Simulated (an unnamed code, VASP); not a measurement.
## MgI2 in VASP and in the unnamed code

INCAR

```
PREC = Accurate ; ENCUT = 520
EDIFF = 1E-6 ; ISMEAR = 0
SIGMA = 0.04 ; LREAL = False
LASPH = True ; NELM = 120
ALGO = Normal ; ISIF = 2
LWAVE = False ; LCHARG = False
LDIPOL = True ; IDIPOL = 3
DIPOL = 0.5 0.5 0.323 ; GGA = PE
IVDW = 12 ; NBANDS = 15
GGA_COMPAT = False ; NELMDL = -8
```

KPOINTS

```
regular mesh
0
Gamma
  12 12 1
```

POSCAR

```
MgI2
1.0
    4.1274772184      0.0000000000      0.0000000000
   -2.0637386092      3.5745001247      0.0000000000
    0.0000000000      0.0000000000     28.6200000000
I Mg
2 1
Direct
    0.3333333333      0.6666666667      0.2647064201
    0.6666666667      0.3333333333      0.3821345269
    0.0000000000      0.0000000000      0.3234816705
```

Input for the unnamed code:

```yaml
crystal:
  lattice:
    - [4.1274772184, 0.0, 0.0]
    - [-2.0637386092, 3.5745001247, 0.0]
    - [0.0, 0.0, 28.62]
  atoms:
    - { symbol: I, position: [0.3333333333, 0.6666666667, 0.2647064201] }
    - { symbol: Mg, position: [0.0, 0.0, 0.3234816705] }
    - { symbol: I, position: [0.6666666667, 0.3333333333, 0.3821345269] }
basis:
  ecutwfc: 420
kpoints:
  mp_grid: { grid: [12, 12, 1] }
hamiltonian:
  xc: pbe
  dispersion: d3bj
  pseudopotentials: { kind: paw, paw: { folder: soft_1 } }
scf:
  occupations: { method: gaussian, width: 0.04 }
  n_extra_bands: 7
  max_iter: 160
output:
  forces: true
  eigenvalues: true
  write_density: true
  write_potential: true
  elf: true
  volumetric_format: npy
efield:
  axis: 3
  dipole_correction: true
```

Alike in both runs: task single point; functional PBE; dispersion D3(BJ); k mesh 12 × 12 × 1; occupations gaussian, width 0.04 eV; no spin polarisation.

|  | VASP | unnamed code |
| --- | --- | --- |
| version | VASP 6.6.1 | unnamed code |
| potentials or method | VASP PAW PBE potentials, release 64 (I, Mg) | scalar-relativistic, plane waves, PAW |
| plane-wave cutoff (eV) | 520 | 420 |
| valence electrons in the cell | 16 | 44 |

|  | VASP | unnamed code | unnamed code less VASP |
| --- | --- | --- | --- |
| gap on the k mesh at the Fermi level (eV) | 3.63 | 3.64 | +0.016 |
| least direct gap on the mesh (eV) | 4.08 | 4.10 | +0.012 |
| rms of the force components (eV/Å) | 0.005 | 0.009 | +0.0032 |

VASP's potentials hold 16 valence electrons a cell and the unnamed code's 44, so a difference there can come from the potentials and not from the codes.

Spin-orbit coupling is off throughout.

Cost of the runs:

|  | VASP | unnamed code |
| --- | --- | --- |
| wall time | not given | 15 s |
| run on | 1 core | 2 threads |
| processor | Intel Xeon Platinum 8375C (Ice Lake) | Arm Neoverse V1 |
| launch command | `mpirun -np 1 vasp_std > vasp.out` | `dft run input.yaml --threads 2 --pin off --max-ram 5120MiB --backend cpu --events-out ev --progress --plain --runs-dir out` |

Each time is that of a single run on a shared host, so it is rough. A run may also have computed things that aren't shown. The unnamed code was a development build.
